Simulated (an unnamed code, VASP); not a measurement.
## Ir2Ru: VASP beside the unnamed code

```xyz
6
Lattice="2.7421 0.0000 0.0000 -1.3710 2.3747 0.0000 0.0000 0.0000 13.1556" Properties=species:S:1:pos:R:3 pbc="T T T"
Ru    0.0000    0.0000    8.7511
Ru    0.0000    0.0000    4.4045
Ir    0.0000    0.0000    0.0000
Ir    0.0000    1.5831   10.9073
Ir    0.0000    1.5831    2.2484
Ir    0.0000    1.5831    6.5778
```

Alike in both runs: task relaxation of cell and atoms; functional PBE; k mesh 18 × 18 × 4; occupations gaussian, width 0.1 eV; no spin polarisation.

|  | VASP | unnamed code |
| --- | --- | --- |
| version | VASP 6.6.1 | unnamed code |
| potentials or method | VASP PAW PBE potentials, release 64 (Ru_pv, Ir) | scalar-relativistic, plane waves, PAW |
| plane-wave cutoff (eV) | 600 | 420 |
| valence electrons in the cell | 64 | 100 |

|  | VASP | unnamed code | unnamed code less VASP |
| --- | --- | --- | --- |
| gap on the k mesh at the Fermi level, each at its own relaxed structure (eV) | none | none | - |
| relaxed volume (Å³/atom) | 14.29 | 14.28 | -0.016 |
| relaxed length of the cell vector where the two differ most in proportion (Å) | 13.161 | 13.156 | -0.0051 |

A gap of «none» marks a metal or a gap that the smearing closes. VASP's potentials hold 64 valence electrons a cell and the unnamed code's 100, so a difference there can come from the potentials and not from the codes.

Neither program's run includes spin-orbit coupling. Noted on VASP's run: too few bands were computed for a metal, which touches its energy and stress.

How long it took:

|  | VASP | unnamed code |
| --- | --- | --- |
| wall time | not given | 18 s |
| run on | 1 core | 4 threads |
| processor | Intel Xeon 6975P-C (Granite Rapids) | Intel Xeon 6975P-C (Granite Rapids) |
| launch command | `mpirun -np 1 vasp_std > vasp.out` | `dft run input.yaml --threads 4 --pin off --max-ram 8192MiB --backend cpu --events-out ev --progress --plain --runs-dir out` |

Each time is that of a single run on a shared host, so it is rough. The unnamed code's time covers its whole relaxation, of 2 steps. The unnamed code was a development build.
